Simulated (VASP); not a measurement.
Input of a VASP 6.6.1 run:

The input POSCAR:

```
WS2
1.0
    3.1485079199      0.0000000000      0.0000000000
   -1.5742539599      2.7266878426      0.0000000000
    0.0000000000      0.0000000000     30.8325707176
W S
1 2
Direct
    0.3333333333      0.6666666667      0.2918991116
    0.6666666667      0.3333333333      0.3428284563
    0.6666666667      0.3333333333      0.2409697669
```

File INCAR.step1:

```
SYSTEM = WS2
  PREC = Accurate
  ENCUT = 520
  ISMEAR = 0
  SIGMA = 0.01
  LREAL = .FALSE.
  LASPH = .TRUE.
  NELM = 150
  MAGMOM = 0 0 0 0 0 0 0 0 0
  LSORBIT = .TRUE.
  GGA_COMPAT = .FALSE.
  LMAXMIX = 4
  LDIPOL = .TRUE.
  IDIPOL = 3
  DIPOL = 0.5 0.5 0.292
  NBANDS = 39
  GGA = PE
  ALGO = Normal
  EDIFF = 1E-4
  LWAVE = .TRUE.
  LCHARG = .FALSE.
```

The input INCAR.step2:

```
SYSTEM = WS2
  PREC = Accurate
  ENCUT = 520
  EDIFF = 1E-6
  ISMEAR = 0
  SIGMA = 0.01
  LREAL = .FALSE.
  LASPH = .TRUE.
  NELM = 150
  ALGO = Normal
  ISIF = 2
  LWAVE = .FALSE.
  LCHARG = .FALSE.
  MAGMOM = 0 0 0 0 0 0 0 0 0
  LORBIT = 11
  LSORBIT = .TRUE.
  GGA_COMPAT = .FALSE.
  LORBMOM = .TRUE.
  LMAXMIX = 4
  LDIPOL = .TRUE.
  IDIPOL = 3
  DIPOL = 0.5 0.5 0.292
  METAGGA = R2SCAN
  LMIXTAU = .TRUE.
  NBANDS = 39
  ISTART = 1
```

Contents of KPOINTS:

```
Automatic mesh
0
G
  12 12 1
  0 0 0
```

Potentials or basis: VASP PAW PBE potentials, release 64 (W_sv, S).

Command:

```console
$ cat potpaw_PBE.64/W_sv/POTCAR potpaw_PBE.64/S/POTCAR > POTCAR
$ cp INCAR.step1 INCAR
$ mpirun -np 1 vasp_ncl > vasp.out
$ cp INCAR.step2 INCAR
$ mpirun -np 1 vasp_ncl > vasp.out
```

(1) What does it give for the net moment?

(2) What does it give for the largest force?

Results:

(1) 0.00 μB per cell.

(2) 0.049 eV/Å.

Caveat: the cell differs from its parent crystal (strain -1.0%); the PAW data sets were made with another functional, which shifts forces and pressure a little.

Time and hardware: the r2SCAN single point with spin-orbit coupling behind this (3 atoms in its input) needed 55 min on one MPI rank of Intel Xeon Platinum 8488C (Sapphire Rapids). The host was shared with other jobs, which can slow a run.
